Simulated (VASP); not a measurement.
# Ta (Fd-3m) in VASP: notebook

The runs below take Ta through electric field gradients, single point, with PBE.

Program: VASP 6.6.1. These are calculated values, not measurements. Logs are shortened: lines on timing, memory, paths and dates and some standing lists are left out, and cuts for length are marked.

### 1 The cell of the first run

It takes space group Fd-3m (No. 227, cubic). The conventional cell has a = 6.207 Å, b = 6.207 Å, c = 6.207 Å, α = 90.00°, β = 90.00°, γ = 90.00°. Ta (site symmetry -43m) has 4 Ta at 2.69 Å within 3.5 Å.

This isn't the form of Ta at room conditions, which is bcc.

### 2 Electric field gradients, PBE (29.89 Å³/atom)

Contents of INCAR:

```
SYSTEM = Ta
  PREC = Accurate
  ENCUT = 520
  EDIFF = 1E-8
  ISMEAR = -1
  SIGMA = 0.03
  LREAL = .False.
  LASPH = .True.
  NELM = 100
  ALGO = Normal
  ISIF = 2
  LWAVE = .False.
  LCHARG = .False.
  GGA = PE
  LEFG = .True.
  NBANDS = 18
```

Contents of KPOINTS:

```
regular mesh
0
Gamma
  9 9 9
  0 0 0
```

Contents of POSCAR:

```
Ta
1.0
    0.0000000000      3.1033627078      3.1033627078
    3.1033627078      0.0000000000      3.1033627078
    3.1033627078      3.1033627078      0.0000000000
Ta
2
Direct
    0.0000000000      0.0000000000      0.0000000000
    0.2500000000      0.2500000000      0.2500000000
```

Potentials or basis: VASP PAW PBE potentials, release 64 (Ta_pv).

Command:

```sh
$ cat potpaw_PBE.64/Ta_pv/POTCAR > POTCAR
$ mpirun -np 1 vasp_std > vasp.out
```

OUTCAR:

```text
SYSTEM = Ta
   PREC = Accurate
   ENCUT = 520
   EDIFF = 1E-8
   ISMEAR = -1
   LREAL = .False.
   LASPH = .True.
   NELM = 100
   ISIF = 2
   GGA = PE

 ion  position               nearest neighbor table
   1  0.000  0.000  0.000-   2 2.69   2 2.69   2 2.69   2 2.69
   2  0.250  0.250  0.250-   1 2.69   1 2.69   1 2.69   1 2.69

  LATTYP: Found a face centered cubic cell.
 ALAT       =     6.2067254156

  Lattice vectors:

 A1 = (   0.0000000000,   3.1033627078,   3.1033627078)
 A2 = (   3.1033627078,   0.0000000000,   3.1033627078)
 A3 = (   3.1033627078,   3.1033627078,   0.0000000000)

Analysis of symmetry for initial positions (statically):
=====================================================================
 Subroutine PRICEL returns:
 Original cell was already a primitive cell.

 Routine SETGRP: Setting up the symmetry group for a
 face centered cubic supercell.

 Subroutine GETGRP returns: Found 48 space group operations
 (whereof 24 operations were pure point group operations)
 out of a pool of 48 trial point group operations.

The static configuration has the point symmetry T_d .
 The point group associated with its full space group is O_h .

Analysis of symmetry for dynamics (positions and initial velocities):
=====================================================================
 Subroutine PRICEL returns:
 Original cell was already a primitive cell.

 Routine SETGRP: Setting up the symmetry group for a
 face centered cubic supercell.

 Subroutine GETGRP returns: Found 48 space group operations
 (whereof 24 operations were pure point group operations)
 out of a pool of 48 trial point group operations.

The dynamic configuration has the point symmetry T_d .
 The point group associated with its full space group is O_h .

 Subroutine INISYM returns: Found 48 space group operations
 (whereof 24 operations are pure point group operations),
 and found     1 'primitive' translations

----------------------------------------------------------------------------------------

                                     Primitive cell

  volume of cell :      59.7761

  direct lattice vectors                    reciprocal lattice vectors
     0.000000000  3.103362708  3.103362708    -0.161115553  0.161115553  0.161115553
     3.103362708  0.000000000  3.103362708     0.161115553 -0.161115553  0.161115553
     3.103362708  3.103362708  0.000000000     0.161115553  0.161115553 -0.161115553

  length of vectors
     4.388817630  4.388817630  4.388817630     0.279060324  0.279060324  0.279060324

  position of ions in fractional coordinates (direct lattice)
     0.000000000  0.000000000  0.000000000
     0.250000000  0.250000000  0.250000000

  ion indices of the primitive-cell ions
   primitive index   ion index
                 1           1
                 2           2

----------------------------------------------------------------------------------------

 KPOINTS: regular mesh

Automatic generation of k-mesh.
 Grid dimensions read from file:
 generate k-points for:    9    9    9

 Generating k-lattice:

  Cartesian coordinates                     Fractional coordinates (reciprocal lattice)
    -0.017901728  0.017901728  0.017901728     0.111111111  0.000000000  0.000000000
     0.017901728 -0.017901728  0.017901728     0.000000000  0.111111111  0.000000000
     0.017901728  0.017901728 -0.017901728     0.000000000  0.000000000  0.111111111

  Length of vectors
     0.031006703  0.031006703  0.031006703

  Shift w.r.t. Gamma in fractional coordinates (k-lattice)
     0.000000000  0.000000000  0.000000000

 Subroutine IBZKPT returns following result:
 ===========================================

 Found     35 irreducible k-points:

 Following reciprocal coordinates:
            Coordinates               Weight
  0.000000  0.000000  0.000000      1.000000
  0.111111  0.000000  0.000000      8.000000
  0.222222  0.000000  0.000000      8.000000
  0.333333  0.000000  0.000000      8.000000
  0.444444  0.000000  0.000000      8.000000
  0.111111  0.111111  0.000000      6.000000
[... 16 lines left out ...]
 -0.333333  0.333333  0.000000     12.000000
  0.444444  0.444444  0.000000      6.000000
 [... further k-points ...]
   k-points           NKPTS =     35   k-points in BZ     NKDIM =     35   number of bands    NBANDS=     18
   number of dos      NEDOS =    301   number of ions     NIONS =      2
   total plane-waves  NPLWV =  46656
   dimension x,y,z NGX =    36 NGY =   36 NGZ =   36
   dimension x,y,z NGXF=    72 NGYF=   72 NGZF=   72
   ions per type =               2
   NGX,Y,Z   is equivalent  to a cutoff of  13.64, 13.64, 13.64 a.u.
   NGXF,Y,Z  is equivalent  to a cutoff of  27.27, 27.27, 27.27 a.u.
 SYSTEM =  Ta
   PREC   = accura    normal or accurate (medium, high low for compatibility)
   ISTART =      0    job   : 0-new  1-cont  2-samecut
   ICHARG =      2    charge: 1-file 2-atom 10-const
   ISPIN  =      1    spin polarized calculation?
   LNONCOLLINEAR =      F non collinear calculations
   LSORBIT =      F    spin-orbit coupling
   LASPH  =      T    aspherical Exc in radial PAW
   ENCUT  =  520.0 eV  38.22 Ry    6.18 a.u.   8.16  8.16  8.16*2*pi/ulx,y,z
   NELM   =    100;   NELMIN=  2; NELMDL= -5     # of ELM steps
   EDIFF  = 0.1E-07   stopping-criterion for ELM
   LREAL  =      F    real-space projection
   EDIFFG = 0.1E-06   stopping-criterion for IOM
   NSW    =      0    number of steps for IOM
   IBRION =     -1    ionic relax: 0-MD 1-quasi-New 2-CG
   NFREE  =      0    steps in history (QN), initial steepest desc. (CG)
   ISIF   =      2    stress and relaxation
   ISYM   =      2    0-nonsym 1-usesym 2-fastsym
   POTIM  = 0.5000    time-step for ionic-motion
   TEBEG  =    0.0;   TEEND  =   0.0 temperature during run
   PSTRESS=    0.0 pullay stress
   NELECT =      22.0000    total number of electrons
   NUPDOWN=      -1.0000    fix difference up-down
   EMIN   =  10.00;   EMAX   =-10.00  energy-range for DOS
   EFERMI =   0.00;   METHOD = LEGACY
   ISMEAR =    -1;   SIGMA  =   0.03  broadening in eV -4-tet -1-fermi 0-gaus
   EFERMI_NEDOS =   21; number of points for ismear=-14 and -15
   IALGO  =     38    algorithm
   IMIX   =      4    mixing-type and parameters
     AMIX     =   0.40;   BMIX     =  1.00
     AMIX_MAG =   1.60;   BMIX_MAG =  1.00
  volume/ion in A,a.u.               =      29.89       201.69
  Fermi-wavevector in a.u.,A,eV,Ry     =   1.173203  2.217032 18.727133  1.376405
  Thomas-Fermi vector in A             =   2.309620
   LORBIT       =      0    0 simple, 1 ext, 2 COOP (PROOUT), +10 PAW based schemes
   GGA     = PE    functional components
   LHFCALC =     F    Hartree Fock is set to
   AEXX    =    0.0000 exact exchange contribution
   IVDW    =     0    specifies the selected vdW correction
   LEPSILON=     F    determine dielectric tensor
   LRPA    =     F    only Hartree local field effects (RPA)
 non-spin polarized calculation
  energy-cutoff  :      520.00
  volume of cell :       59.78
 maximum number of plane-waves:      1639
 NGX is ok and might be reduce to    36
   NGX = 17   NGY = 17   NGZ = 17

 number of electron      21.9999999 magnetization

 Free energy of the ion-electron system (eV)
  ---------------------------------------------------
  ext. energy  EPLUGINS =         0.00000000
  ---------------------------------------------------
  free energy    TOTEN  =       -17.83598454 eV

  energy without entropy =      -17.82376335  energy(sigma->0) =      -17.82987395

 E-fermi :   1.7290     XC(G=0):  -9.7915

 val. band max:        1.7220313056   @ k =  -0.4444   0.3333   0.1111
 cond. band min:       1.7371200914   @ k =   0.3333   0.2222   0.0000
 fundamental gap:      0.0150887858
 Fermi energy:         1.7289851193

 k-point     1 :       0.0000    0.0000    0.0000
  band No.  band energies     occupation
      1     -32.4373      2.00000
      2     -32.4373      2.00000
      3     -32.4373      2.00000
      4     -31.7458      2.00000
      5     -31.7458      2.00000
      6     -31.7458      2.00000
[... 10 lines left out ...]
     17       7.1984      0.00000
     18      11.3613      0.00000

 k-point     2 :       0.1111    0.0000    0.0000
  band No.  band energies     occupation
      1     -32.4468      2.00000
      2     -32.4468      2.00000
      3     -32.4355      2.00000
      4     -31.7491      2.00000
      5     -31.7359      2.00000
      6     -31.7359      2.00000
[... 10 lines left out ...]
     17       7.1576      0.00000
     18      11.0853      0.00000
[... 442 lines left out ...]
 k-point    24 :       0.4444    0.4444    0.0000
  band No.  band energies     occupation
      1     -32.5818      2.00000
      2     -32.5818      2.00000
      3     -32.1623      2.00000
      4     -32.0431      2.00000
      5     -31.5929      2.00000
      6     -31.5929      2.00000
[... 10 lines left out ...]
     17       7.0126      0.00000
     18       7.0177      0.00000

 [... further k-points ...]
[... 5 lines left out ...]
  --------------------------------------------------------------------------------------
  -------------------------------------------------------------------------------------
  Total       -1.2028900     -1.2028900     -1.2028900      0.0000000      0.0000000      0.0000000
  in kB      -32.2410289    -32.2410289    -32.2410289      0.0000000      0.0000000      0.0000000
  external PRESSURE =     -32.2410289 kB  Pullay stress =       0.0000000 kB

 VOLUME and BASIS-vectors are now :
 -----------------------------------------------------------------------------
  energy-cutoff  :      520.00
  volume of cell :       59.78
      direct lattice vectors                 reciprocal lattice vectors
     0.000000000  3.103362708  3.103362708    -0.161115553  0.161115553  0.161115553
     3.103362708  0.000000000  3.103362708     0.161115553 -0.161115553  0.161115553
     3.103362708  3.103362708  0.000000000     0.161115553  0.161115553 -0.161115553

 POSITION                                       TOTAL-FORCE (eV/Angst)
 -----------------------------------------------------------------------------------
      0.00000      0.00000      0.00000         0.000000      0.000000      0.000000
      1.55168      1.55168      1.55168        -0.000000     -0.000000     -0.000000
 -----------------------------------------------------------------------------------
    total drift:                                0.000000      0.000000      0.000000

  FREE ENERGIE OF THE ION-ELECTRON SYSTEM (eV)
  ---------------------------------------------------
  free  energy   TOTEN  =       -17.8359845400 eV

  energy  without entropy=      -17.8237633547  energy(sigma->0) =      -17.82987395

 Electric field gradients (V/A^2)
---------------------------------------------------------------------
 ion       V_xx      V_yy      V_zz      V_xy      V_xz      V_yz
---------------------------------------------------------------------
   1      -0.000     0.000    -0.000    -0.000    -0.000    -0.000
   2      -0.000     0.000    -0.000    -0.000    -0.000    -0.000
---------------------------------------------------------------------

 Electric field gradients after diagonalization (V/A^2)
 (convention: |V_zz| > |V_xx| > |V_yy|)
----------------------------------------------------------------------
 ion       V_xx      V_yy      V_zz     asymmetry (V_yy - V_xx)/ V_zz
----------------------------------------------------------------------
   1       0.000     0.000    -0.001       0.000
   2       0.000     0.000    -0.001       0.000
----------------------------------------------------------------------

           NMR quadrupolar parameters

 Cq : quadrupolar parameter    Cq=e*Q*V_zz/h
 eta: asymmetry parameters     (V_yy - V_xx)/ V_zz
 Q  : nuclear electric quadrupole moment in mb (millibarn)
----------------------------------------------------------------------
 ion       Cq(MHz)       eta       Q (mb)
----------------------------------------------------------------------
   1      -0.000       0.000       1.000
   2      -0.000       0.000       1.000
----------------------------------------------------------------------
```

Wall time 98 s (1 thread of AMD EPYC 7R13, shared host); peak memory 0.18 GiB.

Results:

```
Free energy                             : -17.8360 eV
Pressure                                : -3.2 GPa
Band gap on the k mesh                  : zero (bands 11 and 12 overlap by 0.67 eV)
Largest electric field gradient by atom : zero within the noise of the run
```

Caveat: the cell stands under tension; spin-orbit coupling is left out, which moves the levels of the heavy elements.

### 3 Single point, PBE

This run uses another cell than the first one, of 28.46 Å³/atom.

Contents of POSCAR:

```
Ta
1.0
    0.0000000000      3.0532997162      3.0532997162
    3.0532997162      0.0000000000      3.0532997162
    3.0532997162      3.0532997162      0.0000000000
Ta
2
Direct
    0.0000000000      0.0000000000      0.0000000000
    0.2500000000      0.2500000000      0.2500000000
```

Contents of INCAR.step1:

```
PREC = Accurate
ENCUT = 520
EDIFF = 1E-6
ISMEAR = -1
SIGMA = 0.03
LREAL = F
LASPH = T
NELM = 60
ALGO = Normal
ISIF = 2
LWAVE = F
LCHARG = T
LMAXMIX = 4
GGA = PE
NBANDS = 18
```

Contents of KPOINTS.step1:

```
regular mesh
0
Gamma
  9 9 9
```

Contents of INCAR.step2:

```
PREC = Accurate
ENCUT = 520
EDIFF = 1E-6
ISMEAR = -5
SIGMA = 0.03
LREAL = F
LASPH = T
NELM = 60
ALGO = Normal
ISIF = 2
LWAVE = F
LCHARG = F
LMAXMIX = 4
GGA = PE
LORBIT = 11
NEDOS = 2001
ICHARG = 11
```

Contents of KPOINTS.step2:

```
regular mesh
0
Gamma
  14 14 14
```

Potentials or basis: VASP PAW PBE potentials, release 64 (Ta_pv).

Command:

```sh
$ cat potpaw_PBE.64/Ta_pv/POTCAR > POTCAR
$ cp INCAR.step1 INCAR
$ cp KPOINTS.step1 KPOINTS
$ mpirun -np 1 vasp_std > vasp.out
$ cp INCAR.step2 INCAR
$ cp KPOINTS.step2 KPOINTS
$ mpirun -np 1 vasp_std > vasp.out
```

Run time: 1.9 min. Hardware: 1 thread of AMD EPYC 7R13, shared host; peak memory 0.19 GiB.

The run converged. Its results:

```
Valence electrons inside the program's atomic spheres : Ta 8.98
```

Levels at points of the mesh, in eV from the Fermi level:
```tsv
k point	band 8	band 9	band 10	band 11	band 12	band 13	band 14	band 15
(0.00, 0.00, 0.00)	-0.93	-0.93	-0.27	-0.27	-0.27	2.02	2.02	2.02
(0.50, 0.00, 0.00)	-1.14	-0.81	-0.81	-0.33	-0.33	-0.14	3.16	3.16
(0.50, 0.50, 0.00)	-1.89	-1.05	-1.05	-0.22	-0.22	1.83	1.83	4.26
```

Caveat: spin-orbit coupling is left out, which moves the levels of the heavy elements; tetrahedron occupations give inexact forces and stress in metals.
